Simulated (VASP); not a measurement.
Crystal: Ni.

```
Ni
1.0
     0.00000    2.45346    2.45346
     2.45346    0.00000    2.45346
     2.45346    2.45346    0.00000
Ni
2
Direct
  0.12500 0.12500 0.12500
  0.87500 0.87500 0.87500
```

- Program: VASP 6.6.1
- Task: relaxation of cell and atoms
- Functional: revPBE
- Potentials or basis: VASP PAW PBE potentials, release 64 (Ni)
- Cutoff: 600 eV
- k mesh: 11 × 11 × 11
- Occupations: fermi-dirac, width 0.1 eV
- Spin: no spin polarisation

At the start: pressure 16.0 GPa; volume 14.77 Å³/atom.

**Question.** How do energy, volume and symmetry change on relaxing?

**Answer.** Over 3 steps the energy falls by 98.2 meV/atom and the volume is 17.01 Å³/atom (+15.1 %); space group Fd-3m (No. 227, to 0.05 Å).

The path:
| step | energy change (eV) | largest force (eV/Å) | pressure (GPa) | volume (Å³) |
| --- | --- | --- | --- | --- |
| 1 | 0.0000 | 0.0000 | 16.02 | 29.54 |
| 2 | -0.1629 | 0.0000 | -4.45 | 36.31 |
| 3 | -0.1965 | 0.0000 | 0.09 | 34.01 |

Final structure:
```
Ni
1.0
     0.00000    2.57156    2.57156
     2.57156    0.00000    2.57156
     2.57156    2.57156    0.00000
Ni
2
Direct
  0.12500 0.12500 0.12500
  0.87500 0.87500 0.87500
```

Caveat: the volume moved by over 15 % at a fixed basis, so the end points are rough; the PAW data sets were made with another functional, which shifts forces and pressure a little; the run has no spin polarisation.

Run time: the revPBE cell relaxation behind this (2 atoms in its input) took 56 s of wall time on one MPI rank of Intel Xeon 6975P-C. Command: `mpirun -np 1 vasp_std > vasp.out`. The host was shared, so the time is rough.
